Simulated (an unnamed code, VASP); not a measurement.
**Mg2AlCoC6N6 in VASP and in the unnamed code**

```xyz
16
Lattice="0.0000 5.0524 5.0524 5.0524 0.0000 5.0524 5.0524 5.0524 0.0000" Properties=species:S:1:pos:R:3 pbc="T T T"
Mg    2.5262    2.5262    2.5262
Mg    7.5786    7.5786    7.5786
Al    5.0524    5.0524    5.0524
Co    0.0000    0.0000    0.0000
C     1.8951    5.0524    5.0524
C     5.0524    1.8951    5.0524
C     5.0524    5.0524    1.8951
C     8.2097    5.0524    5.0524
C     5.0524    8.2097    5.0524
C     5.0524    5.0524    8.2097
N     3.0628    5.0524    5.0524
N     5.0524    3.0628    5.0524
N     5.0524    5.0524    3.0628
N     7.0420    5.0524    5.0524
N     5.0524    7.0420    5.0524
N     5.0524    5.0524    7.0420
```

Alike in both runs: functional PBE; k mesh 6 × 6 × 6; occupations gaussian, width 0.01 eV; no spin polarisation.

The unnamed code relaxed the structure, and its values are those at the end. VASP's run is a single point on that final structure, the one shown.

|  | VASP | unnamed code |
| --- | --- | --- |
| version | VASP 6.6.1 | unnamed code |
| potentials or method | VASP PAW PBE potentials, release 64 (Mg, Al, Co, C, N) | scalar-relativistic, plane waves, PAW |
| plane-wave cutoff (eV) | 520 | 420 |
| valence electrons in the cell | 70 | 94 |

```csv
,VASP,unnamed code,unnamed code less VASP
gap on the k mesh at the Fermi level (eV),0.04,0.01,-0.031
least direct gap on the mesh (eV),0.04,0.01,-0.032
pressure (GPa),0.4,0.0,-0.41
rms of the force components (eV/Å),0.207,0.001,-0.2052
```

One of these differences is far larger than is usual between the two programs; its cause wasn't traced. VASP's potentials hold 70 valence electrons a cell and the unnamed code's 94, so a difference there can come from the potentials and not from the codes.

Noted on VASP's run: the standard files for N, O and F lose accuracy on very short bonds.

How long it took:

|  | VASP | unnamed code |
| --- | --- | --- |
| wall time | not given | 65 s |
| run on | 1 core | 1 thread |
| processor | Intel Xeon Platinum 8488C (Sapphire Rapids) | Arm Neoverse V2 |
| launch command | `mpirun -np 1 vasp_std > vasp.out` | `dft run input.yaml --threads 1 --pin off --max-ram 2560MiB --backend cpu --events-out ev --progress --plain --runs-dir out` |

Each time is that of a single run on a host shared with other jobs, which can slow it. The unnamed code's time covers its whole relaxation, of 4 steps. The unnamed code was a development build.
